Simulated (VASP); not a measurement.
Wanted: the native input for a VASP 6.6.1 run.

| Quantity | Value |
| --- | --- |
| Task | single point |
| Functional | PBE |
| Potentials or basis | VASP PAW PBE potentials, release 64 (Mo_sv, S, Ti_sv) |
| Cutoff | 400 eV |
| k mesh | 1 × 1 × 1 |
| Occupations | fermi-dirac, width 0.01 eV |
| Spin | no spin polarisation |
| Dipole correction | no |
| Further INCAR settings | LREAL = Auto; ALGO = Normal; EDIFF = 1e-06; NBANDS = 262 |

The structure of TiMo17S35 (a cell with a defect) (vacancy hop of S beside Ti) lies in POSCAR:

```
TiMo17S35
1.0
    9.3669868000      0.0000000800      0.0000000000
   -4.6834934700      8.1120484800      0.0000000000
    0.0000000000      0.0000000000     12.0827026900
Mo S Ti
17 35 1
Direct
    0.2226572977      0.1112109949      0.2504650721
    0.1111537918      0.2274479739      0.7534130594
    0.2223482648      0.4442477127      0.2502970633
    0.1111249748      0.5503212909      0.7534131422
    0.2226614740      0.7776048180      0.2504687964
    0.1105809551      0.8885955266      0.7477923799
    0.5558962719      0.1110254651      0.2511894961
    0.4429452170      0.2233392674      0.7486091673
    0.5557306076      0.4441202446      0.2506468195
    0.5557248801      0.7777618651      0.2506522818
    0.4429711398      0.8862503697      0.7486099122
    0.8889075096      0.1110141207      0.2505765537
    0.7798325859      0.2232437272      0.7497061074
    0.8889224334      0.4440611934      0.2505694361
    0.7787890337      0.5542712114      0.7470192913
    0.8889696431      0.7775631450      0.2505939340
    0.7787988954      0.8911935075      0.7470218569
    0.2216916346      0.1179900471      0.6216635626
    0.1114333681      0.2223700950      0.3797316807
    0.2203836026      0.1102513113      0.8776133347
    0.1112100129      0.2221228085      0.1213154902
    0.1114338620      0.5552145062      0.3797383845
    0.2239332986      0.4452883869      0.8809174796
    0.1112318483      0.5552507486      0.1213130901
    0.2217104298      0.7703368635      0.6216605831
    0.1114708621      0.8888222265      0.3794545904
    0.2204108622      0.7767865291      0.8776245905
    0.1113013754      0.8887328532      0.1214038810
    0.5549629619      0.1108050522      0.6216308712
    0.4445855246      0.2223762554      0.3799517474
    0.5536711739      0.1101593461      0.8762138134
    0.4451438052      0.2221498021      0.1215365500
    0.5513798260      0.4451462494      0.6213042887
    0.4442118496      0.5551794933      0.3798202371
    0.5577523139      0.4463032937      0.8779470349
    0.4447015746      0.5554285056      0.1215962221
    0.5514010539      0.7728919485      0.6213018058
    0.4445813871      0.8883622900      0.3799584512
    0.5577611880      0.7780815131      0.8779459590
    0.4451537800      0.8891449530      0.1215392812
    0.8955819616      0.1201603924      0.6208528168
    0.7783294620      0.2222528554      0.3799788108
    0.8893908871      0.1105428464      0.8786898323
    0.7775260209      0.2218491349      0.1215448263
    0.8955645707      0.4421094052      0.6208548859
    0.7778873879      0.5551665463      0.3797400398
    0.8894136987      0.4455324617      0.8786746866
    0.7778396588      0.5551441105      0.1213765693
    0.8887306233      0.7776931985      0.6189894092
    0.7778788125      0.8888684474      0.3797409502
    0.8884718300      0.7775718975      0.8745790798
    0.7778254450      0.8888439160      0.1213804591
    0.4418289217      0.5542338628      0.7538381299
```

The input as run:

INCAR

```
SYSTEM = TiMo17S35
PREC     = Accurate       ! precision mode
ENCUT    = 400            ! plane-wave cutoff, eV
EDIFF    = 1E-6           ! SCF threshold, eV
ISMEAR   = -1             ! smearing method
SIGMA    = 0.01           ! smearing width, eV
LREAL    = Auto         
LASPH    = .True.         ! aspherical terms in the spheres
NELM     = 120            ! most SCF steps
ALGO     = Normal         ! electronic algorithm
ISIF     = 2              ! what is computed and relaxed
LWAVE    = .False.        ! write WAVECAR
LCHARG   = .False.        ! write CHGCAR
GGA      = PE             ! functional
NBANDS   = 262            ! bands
GGA_COMPAT= .False.
```

KPOINTS

```
Automatic mesh
0
Gamma
  1 1 1
  0 0 0
```

Potentials or basis: VASP PAW PBE potentials, release 64 (Mo_sv, S, Ti_sv).

Command:

```sh
$ cat potpaw_PBE.64/Mo_sv/POTCAR potpaw_PBE.64/S/POTCAR potpaw_PBE.64/Ti_sv/POTCAR > POTCAR
$ mpirun -np 1 vasp_gam > vasp.out
```

It gave:

The pressure is 6.7 GPa and the largest force is 0.024 eV/Å. The band gap on the k mesh is 0.20 eV.

Caveat: the k points lie up to 0.77 Å⁻¹ apart.

Run time: 5.7 min on 1 thread of Intel(R) Xeon(R) Platinum 8375C CPU @ 2.90GHz (Ice Lake) (shared host), peak memory 0.71 GiB.
